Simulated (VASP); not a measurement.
Write the native input for VASP 6.6.1 that does the following.

* Task: single point
* Functional: PBE
* Potentials or basis: VASP PAW PBE potentials, release 64 (As, Ru_pv)
* Cutoff: 500 eV
* k mesh: 4 × 4 × 4
* Occupations: gaussian, width 0.1 eV
* Spin: no spin polarisation
* Dipole correction: no
* Further INCAR settings: ALGO = Normal; EDIFF = 1e-06; NBANDS = 22

The structure of As3Ru lies in POSCAR:

```
As3Ru
1.0
    4.0864619061      0.0000000000      0.0000000000
    0.0000000000      4.0864619061      0.0000000000
    0.0000000000      0.0000000000      4.0698881876
As Ru
3 1
Direct
    0.0000000000      0.5000000000      0.5000000000
    0.5000000000      0.0000000000      0.5000000000
    0.5000000000      0.5000000000      0.0000000000
    0.0000000000      0.0000000000      0.0000000000
```

The cell was generated, and may not be a known phase.

The input as run:

INCAR

```
SYSTEM = As3Ru
  PREC = Accurate
  ENCUT = 500
  EDIFF = 1E-6
  ISMEAR = 0
  SIGMA = 0.1
  LREAL = .FALSE.
  LASPH = .TRUE.
  NELM = 120
  ALGO = Normal
  ISIF = 2
  LWAVE = .FALSE.
  LCHARG = .FALSE.
  GGA = PE
  NBANDS = 22
  GGA_COMPAT = .FALSE.
```

KPOINTS

```
regular mesh
0
G
  4 4 4
  0 0 0
```

Potentials or basis: VASP PAW PBE potentials, release 64 (As, Ru_pv).

The run is started by

```bash
$ cat potpaw_PBE.64/As/POTCAR potpaw_PBE.64/Ru_pv/POTCAR > POTCAR
$ mpirun -np 1 vasp_std > vasp.out
```

It gave:

```yaml
Pressure: 0.3 GPa
Band_gap_on_the_k_mesh: zero (an odd number of electrons rules out a gap without spin polarisation)
```

Caveat: the k points lie up to 0.39 Å⁻¹ apart, too coarse for converged energies and pressures of a metal; an odd number of electrons without spin polarisation forces a metal; a magnetic or distorted state may lie lower.

Run time: 17 s on 1 thread of Intel Xeon 8481C, on a shared host, peak memory 0.18 GiB.
